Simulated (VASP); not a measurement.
Runs of VASP 6.6.1 on NaH. Symmetry: F-43m, No. 216, cubic system. The conventional cell has a = 5.194 Å, b = 5.194 Å, c = 5.194 Å, α = 90.00°, β = 90.00°, γ = 90.00°. Na (site symmetry -43m) has 4 H at 2.25 Å within 3.0 Å. Within 3.0 Å of H (site symmetry -43m) lie 4 Na at 2.25 Å. 

```csv
level,k mesh,cutoff (eV),smearing,grid for exact exchange (PRECFOCK),share of exact exchange,screening parameter,gap on the mesh (eV),pressure (GPa)
HSE06,4 × 4 × 4,400,gaussian 0.01 eV,Normal,0.25,0.2079 1/Å,4.61,-0.3
PBEsol,6 × 6 × 6,500,gaussian 0.01 eV,-,-,-,3.42,-0.2
r2SCAN+rVV10,6 × 6 × 6,550,gaussian 0.01 eV,-,-,-,4.00,-0.3
PBE,4 × 4 × 4,500,gaussian 0.01 eV,-,-,-,(a),0.2
r2SCAN,6 × 6 × 6,550,methfessel-paxton 0.5 eV,-,-,-,4.07,-0.2
r2SCAN,5 × 5 × 5,550,gaussian 0.01 eV,-,-,-,4.61,-0.1
r2SCAN,6 × 6 × 6,550,gaussian 0.01 eV,-,-,-,4.07,-0.1
r2SCAN,6 × 6 × 6,550,gaussian 0.2 eV,-,-,-,4.07,-0.1
```

Alike in all rows: task single point; potentials or basis VASP PAW PBE potentials, release 64 (Na_pv, H); no spin polarisation; cell as given.

Task: Fill in the values left out.

Result: (a) 3.61.

Caveats: some runs use coarse meshes; the structure was generated, so it needn't be the stable form of NaH; the PAW data sets were made with another functional, which shifts forces and pressure a little (at least some runs); an odd mesh through Γ misses points on the zone boundary, where band edges can lie (at least some runs).

Timing: 8 timed runs behind this (inputs of 2 atoms) took 7.3 s to 4 min of wall time each (median 47 s), on one MPI rank of Intel Xeon 8259CL. Of these: PBE single point, 7.3 s; PBEsol single point, 11 s; r2SCAN single point (4 runs), 34 s to 4 min each; HSE06 single point, 81 s. Launch command: `mpirun -np 1 vasp_std > vasp.out`. Each time covers all that its run computed. The hosts were shared with other jobs.
